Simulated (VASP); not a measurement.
Input of a VASP 6.6.1 run:

File INCAR:

```
ALGO     = Normal         # electronic algorithm
EDIFF    = 1E-6           # SCF threshold, eV
ENCUT    = 500            # plane-wave cutoff, eV
GGA      = PS             # functional
GGA_COMPAT= False        
ISIF     = 2              # what is computed and relaxed
ISMEAR   = 0              # smearing method
LASPH    = True           # aspherical terms in the spheres
LCHARG   = False          # write CHGCAR
LREAL    = False          # projectors in reciprocal space
LWAVE    = False          # write WAVECAR
NBANDS   = 16             # bands
NELM     = 120            # most SCF steps
PREC     = Accurate       # precision mode
SIGMA    = 0.01           # smearing width, eV
```

Contents of KPOINTS:

```
k-points
0
Gamma
  4 4 4
```

The input POSCAR:

```
GaP
1.0
    0.0137975403      2.7328339744      2.7074623661
    2.7328339744      0.0137975403      2.7074623661
    2.7466315147      2.7466315147      0.0000000000
Ga P
1 1
Direct
    0.0007247021      0.0007247021     -0.0007247021
    0.2492752979      0.2492752979      0.2507247021
```

Potentials or basis: VASP PAW PBE potentials, release 64 (Ga_d, P).

Launch:

```sh
$ cat potpaw_PBE.64/Ga_d/POTCAR potpaw_PBE.64/P/POTCAR > POTCAR
$ mpirun -np 1 vasp_std > vasp.out
```

Predict the pressure.

-0.1 GPa.

Estimate the band gap on the k mesh.

1.37 eV, indirect (least direct gap 1.71 eV).

Stress tensor (GPa, compression positive):
```
-0.36 -0.65  0.00
-0.65 -0.36  0.00
 0.00  0.00  0.32
```

Caveat: the k points lie up to 0.50 Å⁻¹ apart; the PAW data sets were made with another functional, which shifts forces and pressure a little. A k mesh can miss the band edges.

The PBEsol single point behind this (2 atoms in its input) took 10 s (wall time) on one MPI rank of Intel Xeon Platinum 8375C (Ice Lake). The host was shared with other jobs.
